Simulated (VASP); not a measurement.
# In (Fm-3m) in VASP: a series of runs

Aim: see how the results for In move with the level of theory and the settings. Levels: PBE+D3(BJ), PBE. Tasks: relaxation of cell and atoms, single point.

Everything below comes from runs of VASP 6.6.1. Logs are shortened: lines on timing, memory, paths and dates and some standing lists are left out, and cuts for length are marked.

## 1. The cell of the first run

It takes space group Fm-3m (No. 225, cubic). Conventional cell: a = 4.279 Å, b = 4.279 Å, c = 4.279 Å, α = 90.00°, β = 90.00°, γ = 90.00°. Within 4.0 Å of In (site symmetry m-3m) lie 12 In at 3.03 Å.

## 2. Relaxation of cell and atoms, PBE+D3(BJ)

Input file INCAR:

```
ALGO = Normal
EDIFF = 1E-6
EDIFFG = -0.005
ENCUT = 600
GGA = PE
IBRION = 2
ISIF = 3
ISMEAR = -1
IVDW = 12
LASPH = T
LCHARG = F
LREAL = F
LWAVE = F
NELM = 80
NSW = 100
PREC = Accurate
SIGMA = 0.05
```

Input file KPOINTS:

```
k-points
0
Gamma
  15 15 15
```

Input file POSCAR:

```
In
1.0
    0.0000000000      2.1394200102      2.1394200102
    2.1394200102      0.0000000000      2.1394200102
    2.1394200102      2.1394200102      0.0000000000
In
1
Direct
    0.0000000000      0.0000000000      0.0000000000
```

Potentials or basis: VASP PAW PBE potentials, release 64 (In_d).

Started as:

```bash
cat potpaw_PBE.64/In_d/POTCAR > POTCAR
mpirun -np 1 vasp_std > vasp.out
```

OUTCAR:

```text
EDIFF = 1E-6
   EDIFFG = -0.005
   ENCUT = 600
   GGA = PE
   IBRION = 2
   ISIF = 3
   ISMEAR = -1
   IVDW = 12
   LASPH = T
   LREAL = F
   NELM = 80
   NSW = 100
   PREC = Accurate
 IVDW          = 12

 ion  position               nearest neighbor table
   1  0.000  0.000  0.000-

  LATTYP: Found a face centered cubic cell.
 ALAT       =     4.2788400204

  Lattice vectors:

 A1 = (   0.0000000000,   2.1394200102,   2.1394200102)
 A2 = (   2.1394200102,   0.0000000000,   2.1394200102)
 A3 = (   2.1394200102,   2.1394200102,   0.0000000000)

Analysis of symmetry for initial positions (statically):
=====================================================================
 Subroutine PRICEL returns:
 Original cell was already a primitive cell.

 Routine SETGRP: Setting up the symmetry group for a
 face centered cubic supercell.

 Subroutine GETGRP returns: Found 48 space group operations
 (whereof 48 operations were pure point group operations)
 out of a pool of 48 trial point group operations.

The static configuration has the point symmetry O_h .

Analysis of symmetry for dynamics (positions and initial velocities):
=====================================================================
 Subroutine PRICEL returns:
 Original cell was already a primitive cell.

 Routine SETGRP: Setting up the symmetry group for a
 face centered cubic supercell.

 Subroutine GETGRP returns: Found 48 space group operations
 (whereof 48 operations were pure point group operations)
 out of a pool of 48 trial point group operations.

The dynamic configuration has the point symmetry O_h .

 Subroutine INISYM returns: Found 48 space group operations
 (whereof 48 operations are pure point group operations),
 and found     1 'primitive' translations

----------------------------------------------------------------------------------------

                                     Primitive cell

  volume of cell :      19.5848

  direct lattice vectors                    reciprocal lattice vectors
     0.000000000  2.139420010  2.139420010    -0.233708200  0.233708200  0.233708200
     2.139420010  0.000000000  2.139420010     0.233708200 -0.233708200  0.233708200
     2.139420010  2.139420010  0.000000000     0.233708200  0.233708200 -0.233708200

  length of vectors
     3.025596794  3.025596794  3.025596794     0.404794477  0.404794477  0.404794477

  position of ions in fractional coordinates (direct lattice)
     0.000000000  0.000000000  0.000000000

  ion indices of the primitive-cell ions
   primitive index   ion index
                 1           1

----------------------------------------------------------------------------------------

 KPOINTS: k-points

Automatic generation of k-mesh.
 Grid dimensions read from file:
 generate k-points for:   15   15   15

 Generating k-lattice:

  Cartesian coordinates                     Fractional coordinates (reciprocal lattice)
    -0.015580547  0.015580547  0.015580547     0.066666667  0.000000000  0.000000000
     0.015580547 -0.015580547  0.015580547     0.000000000  0.066666667  0.000000000
     0.015580547  0.015580547 -0.015580547     0.000000000  0.000000000  0.066666667

  Length of vectors
     0.026986298  0.026986298  0.026986298

  Shift w.r.t. Gamma in fractional coordinates (k-lattice)
     0.000000000  0.000000000  0.000000000

 Subroutine IBZKPT returns following result:
 ===========================================

 Found    120 irreducible k-points:

 Following reciprocal coordinates:
            Coordinates               Weight
  0.000000  0.000000  0.000000      1.000000
  0.066667  0.000000  0.000000      8.000000
  0.133333  0.000000  0.000000      8.000000
  0.200000  0.000000  0.000000      8.000000
  0.266667  0.000000  0.000000      8.000000
  0.333333  0.000000  0.000000      8.000000
[... 16 lines left out ...]
  0.133333  0.133333  0.000000      6.000000
  0.200000  0.133333  0.000000     24.000000
 [... further k-points ...]
   k-points           NKPTS =    120   k-points in BZ     NKDIM =    120   number of bands    NBANDS=     10
   number of dos      NEDOS =    301   number of ions     NIONS =      1
   total plane-waves  NPLWV =  13824
   dimension x,y,z NGX =    24 NGY =   24 NGZ =   24
   dimension x,y,z NGXF=    48 NGYF=   48 NGZF=   48
   ions per type =               1
   NGX,Y,Z   is equivalent  to a cutoff of  13.19, 13.19, 13.19 a.u.
   NGXF,Y,Z  is equivalent  to a cutoff of  26.37, 26.37, 26.37 a.u.
 SYSTEM =  unknown system
   PREC   = accura    normal or accurate (medium, high low for compatibility)
   ISTART =      0    job   : 0-new  1-cont  2-samecut
   ICHARG =      2    charge: 1-file 2-atom 10-const
   ISPIN  =      1    spin polarized calculation?
   LNONCOLLINEAR =      F non collinear calculations
   LSORBIT =      F    spin-orbit coupling
   LASPH  =      T    aspherical Exc in radial PAW
   ENCUT  =  600.0 eV  44.10 Ry    6.64 a.u.   6.04  6.04  6.04*2*pi/ulx,y,z
   NELM   =     80;   NELMIN=  2; NELMDL= -5     # of ELM steps
   EDIFF  = 0.1E-05   stopping-criterion for ELM
   LREAL  =      F    real-space projection
   EDIFFG = -.5E-02   stopping-criterion for IOM
   NSW    =    100    number of steps for IOM
   IBRION =      2    ionic relax: 0-MD 1-quasi-New 2-CG
   NFREE  =      1    steps in history (QN), initial steepest desc. (CG)
   ISIF   =      3    stress and relaxation
   ISYM   =      2    0-nonsym 1-usesym 2-fastsym
   POTIM  = 0.5000    time-step for ionic-motion
   TEBEG  =    0.0;   TEEND  =   0.0 temperature during run
   PSTRESS=    0.0 pullay stress
   NELECT =      13.0000    total number of electrons
   NUPDOWN=      -1.0000    fix difference up-down
   EMIN   =  10.00;   EMAX   =-10.00  energy-range for DOS
   EFERMI =   0.00;   METHOD = LEGACY
   ISMEAR =    -1;   SIGMA  =   0.05  broadening in eV -4-tet -1-fermi 0-gaus
   EFERMI_NEDOS =   21; number of points for ismear=-14 and -15
   IALGO  =     38    algorithm
   IMIX   =      4    mixing-type and parameters
     AMIX     =   0.40;   BMIX     =  1.00
     AMIX_MAG =   1.60;   BMIX_MAG =  1.00
  volume/ion in A,a.u.               =      19.58       132.16
  Fermi-wavevector in a.u.,A,eV,Ry     =   1.428071  2.698663 27.747554  2.039388
  Thomas-Fermi vector in A             =   2.548173
   LORBIT       =      0    0 simple, 1 ext, 2 COOP (PROOUT), +10 PAW based schemes
   GGA     = PE    functional components
   LHFCALC =     F    Hartree Fock is set to
   AEXX    =    0.0000 exact exchange contribution
   IVDW    =    12    specifies the selected vdW correction
   LEPSILON=     F    determine dielectric tensor
   LRPA    =     F    only Hartree local field effects (RPA)
 conjugate gradient relaxation of ions
 non-spin polarized calculation
  energy-cutoff  :      600.00
  volume of cell :       19.58
 maximum number of plane-waves:       666
   NGX = 13   NGY = 13   NGZ = 13

--------------------------------------- Ionic step        1  -------------------------------------------

 number of electron      13.0000001 magnetization

 Free energy of the ion-electron system (eV)
  ---------------------------------------------------
  ext. energy  EPLUGINS =         0.00000000
  ---------------------------------------------------
  free energy    TOTEN  =        -2.06121247 eV

  energy without entropy =       -2.05939624  energy(sigma->0) =       -2.06030435

 E-fermi :  11.6501     XC(G=0): -11.7090

 val. band max:       11.5778395111   @ k =  -0.3333   0.3333   0.0000
 cond. band min:      11.7499527475   @ k =  -0.4000   0.4000   0.1333
 fundamental gap:      0.1721132364
 Fermi energy:        11.6501021187

 k-point     1 :       0.0000    0.0000    0.0000
  band No.  band energies     occupation
      1      -3.7794      2.00000
      2      -3.7794      2.00000
      3      -3.7794      2.00000
      4      -3.4123      2.00000
      5      -3.4123      2.00000
      6      -0.4991      2.00000
      7      23.2948      0.00000
      8      24.5691      0.00000
      9      24.5691      0.00000
     10      24.5691      0.00000
[... 287 lines left out ...]
 k-point    24 :       0.2000    0.1333    0.0000
  band No.  band energies     occupation
      1      -3.8950      2.00000
      2      -3.6241      2.00000
      3      -3.6132      2.00000
      4      -3.5432      2.00000
      5      -3.3344      2.00000
      6       0.6237      2.00000
      7      19.4577      0.00000
      8      21.0264      0.00000
      9      22.2569      0.00000
     10      23.8369      0.00000

 [... further k-points ...]

------------------------ aborting loop because EDIFF is reached ----------------------------------------

 Edisp (eV)   -0.45703

 E8    (eV) :    -0.2290

  FORCE on cell =-STRESS in cart. coord.  units (eV):
  Direction    XX          YY          ZZ          XY          YZ          ZX
  --------------------------------------------------------------------------------------
  -------------------------------------------------------------------------------------
  Total       3.03924     3.03924     3.03924     0.00000    -0.00000     0.00000
  in kB     248.63193   248.63193   248.63193     0.00000    -0.00000     0.00000
  external pressure =      248.63 kB  Pullay stress =        0.00 kB
[... 20 lines left out ...]
  energy  without entropy=       -2.5164254993  energy(sigma->0) =       -2.51733362

--------------------------------------- Ionic step        2  -------------------------------------------

 number of electron      13.0000012 magnetization

 E-fermi :   6.1782     XC(G=0):  -9.6915

 val. band max:        6.1274440353   @ k =  -0.3333   0.3333   0.0000
 cond. band min:       6.2101943570   @ k =  -0.3333   0.0667   0.0000
 fundamental gap:      0.0827503217
 Fermi energy:         6.1782265498

 k-point     1 :       0.0000    0.0000    0.0000
  band No.  band energies     occupation
      1      -8.3014      2.00000
      2      -8.3014      2.00000
      3      -8.3014      2.00000
      4      -8.1797      2.00000
      5      -8.1797      2.00000
      6      -2.5251      2.00000
      7      15.7345      0.00000
      8      15.7345      0.00000
      9      15.7345      0.00000
     10      17.4771      0.00000
[... 287 lines left out ...]
 k-point    24 :       0.2000    0.1333    0.0000
  band No.  band energies     occupation
      1      -8.3347      2.00000
      2      -8.2449      2.00000
      3      -8.2416      2.00000
      4      -8.2141      2.00000
      5      -8.1514      2.00000
      6      -1.7262      2.00000
      7      12.1238      0.00000
      8      13.3149      0.00000
      9      14.1294      0.00000
     10      15.9817      0.00000

 [... further k-points ...]

------------------------ aborting loop because EDIFF is reached ----------------------------------------

 Edisp (eV)   -0.29885

 E8    (eV) :    -0.1492

  FORCE on cell =-STRESS in cart. coord.  units (eV):
  Direction    XX          YY          ZZ          XY          YZ          ZX
  --------------------------------------------------------------------------------------
  -------------------------------------------------------------------------------------
  Total      -0.68737    -0.68737    -0.68737    -0.00000     0.00000    -0.00000
  in kB     -37.30104   -37.30104   -37.30104    -0.00000     0.00000    -0.00000
  external pressure =      -37.30 kB  Pullay stress =        0.00 kB
[... 137 lines left out ...]
  energy  without entropy=       -2.8831386780  energy(sigma->0) =       -2.88567401

--------------------------------------- Ionic step        6  -------------------------------------------

 number of electron      13.0000004 magnetization

 Free energy of the ion-electron system (eV)
  ---------------------------------------------------
  ext. energy  EPLUGINS =         0.00000000
  ---------------------------------------------------
  free energy    TOTEN  =        -2.54803810 eV

  energy without entropy =       -2.54297400  energy(sigma->0) =       -2.54550605

 E-fermi :   7.5767     XC(G=0): -10.2812

 val. band max:        7.5686896091   @ k =  -0.4000   0.4000   0.1333
 cond. band min:       7.5836756347   @ k =  -0.3333   0.0667   0.0000
 fundamental gap:      0.0149860256
 Fermi energy:         7.5767138911

 k-point     1 :       0.0000    0.0000    0.0000
  band No.  band energies     occupation
      1      -7.0551      2.00000
      2      -7.0551      2.00000
      3      -7.0551      2.00000
      4      -6.8812      2.00000
      5      -6.8812      2.00000
      6      -1.9964      2.00000
      7      18.2138      0.00000
      8      18.2138      0.00000
      9      18.2138      0.00000
     10      19.1167      0.00000
[... 287 lines left out ...]
 k-point    24 :       0.2000    0.1333    0.0000
  band No.  band energies     occupation
      1      -7.1048      2.00000
      2      -6.9766      2.00000
      3      -6.9718      2.00000
      4      -6.9335      2.00000
      5      -6.8419      2.00000
      6      -1.1097      2.00000
      7      14.1387      0.00000
      8      15.4051      0.00000
      9      16.5133      0.00000
     10      17.9503      0.00000

 [... further k-points ...]

------------------------ aborting loop because EDIFF is reached ----------------------------------------

 Edisp (eV)   -0.34017

 E8    (eV) :    -0.1698

  FORCE on cell =-STRESS in cart. coord.  units (eV):
  Direction    XX          YY          ZZ          XY          YZ          ZX
  --------------------------------------------------------------------------------------
  -------------------------------------------------------------------------------------
  Total       0.00104     0.00104     0.00104     0.00000     0.00000     0.00000
  in kB       0.06432     0.06432     0.06432     0.00000     0.00000     0.00000
  external pressure =        0.06 kB  Pullay stress =        0.00 kB
[... 16 lines left out ...]
  FREE ENERGIE OF THE ION-ELECTRON SYSTEM (eV)
  ---------------------------------------------------
  free  energy   TOTEN  =        -2.8882110544 eV

  energy  without entropy=       -2.8831469585  energy(sigma->0) =       -2.88567901

 reached required accuracy - stopping structural energy minimisation
```

Run time: 73 s. Hardware: 1 thread of AMD EPYC 7R13 (Zen 3), shared host; peak memory 0.14 GiB.

What came out:

- Free energy: -2.8882 eV
- Relaxed volume: 26.01 Å³/atom
- Relaxed cell: a = 3.326 Å, b = 3.326 Å, c = 3.326 Å, α = 60.00°, β = 60.00°, γ = 60.00°
- Space group after relaxing (to 0.05 Å): Fm-3m (No. 225)
- Energy gained by relaxing: 370.0 meV/atom
- Ionic steps: 6
- Pressure after relaxing: 0.0 GPa
- Dispersion energy per atom: -0.340 eV

Step by step:
```csv
step,energy change (eV),largest force (eV/Å),pressure (GPa),volume (Å³)
1,0.0000,0.0000,24.86,19.58
2,-0.3244,0.0000,-3.73,29.52
3,-0.3698,0.0000,0.50,25.80
4,-0.3698,0.0000,-0.26,26.18
5,-0.3700,0.0000,-0.03,26.03
6,-0.3700,0.0000,0.01,26.01
```

Final structure:
```
In
1.0
     0.00000    2.35173    2.35173
     2.35173    0.00000    2.35173
     2.35173    2.35173    0.00000
In
1
Direct
  0.00000 0.00000 0.00000
```

Levels at points of the mesh, in eV from the Fermi level:
```
           k point  band 2  band 3  band 4  band 5  band 6  band 7  band 8  band 9  band 10
(0.00, 0.00, 0.00)  -14.63  -14.63  -14.46  -14.46   -9.57   10.64   10.64   10.64    11.54
```

Caveat: the volume moved by over 15 % at a fixed basis, so the end points are rough; spin-orbit coupling is left out, which moves the levels of the heavy elements; pairwise dispersion overbinds metals, which lowers pressure and volume.

## 3. Single point, PBE (volume scaled by 0.95)

Input file INCAR:

```
SYSTEM = In
ALGO = Normal
EDIFF = 1E-7
ENCUT = 520
GGA = PE
ISIF = 2
ISMEAR = -1
LASPH = .TRUE.
LCHARG = .FALSE.
LREAL = .FALSE.
LWAVE = .FALSE.
NBANDS = 12
NELM = 100
PREC = Accurate
SIGMA = 0.05
```

Input file KPOINTS:

```
k-points
0
G
  15 15 15
  0 0 0
```

Input file POSCAR:

```
In
1.0
    0.0000000000      2.3550024304      2.3550024304
    2.3550024304      0.0000000000      2.3550024304
    2.3550024304      2.3550024304      0.0000000000
In
1
Direct
    0.0000000000      0.0000000000      0.0000000000
```

Potentials or basis: VASP PAW PBE potentials, release 64 (In_d).

Started as:

```bash
cat potpaw_PBE.64/In_d/POTCAR > POTCAR
mpirun -np 1 vasp_std > vasp.out
```

It took 64 s on 1 thread of Intel Xeon Platinum 8259CL at 2.50GHz (Skylake/Cascade Lake), shared host; peak memory 0.17 GiB.

It converged, with:

```yaml
Free_energy: -2.5520 eV
Pressure: 2.0 GPa
```

Levels at points of the mesh, in eV from the Fermi level:
```csv
k point,band 4,band 5,band 6,band 7,band 8,band 9
"(0.00, 0.00, 0.00)",-14.45,-14.45,-9.54,10.60,10.60,10.60
```

Caveat: the cell differs from its parent crystal (volume scaled by 0.95); spin-orbit coupling is left out, which moves the levels of the heavy elements.
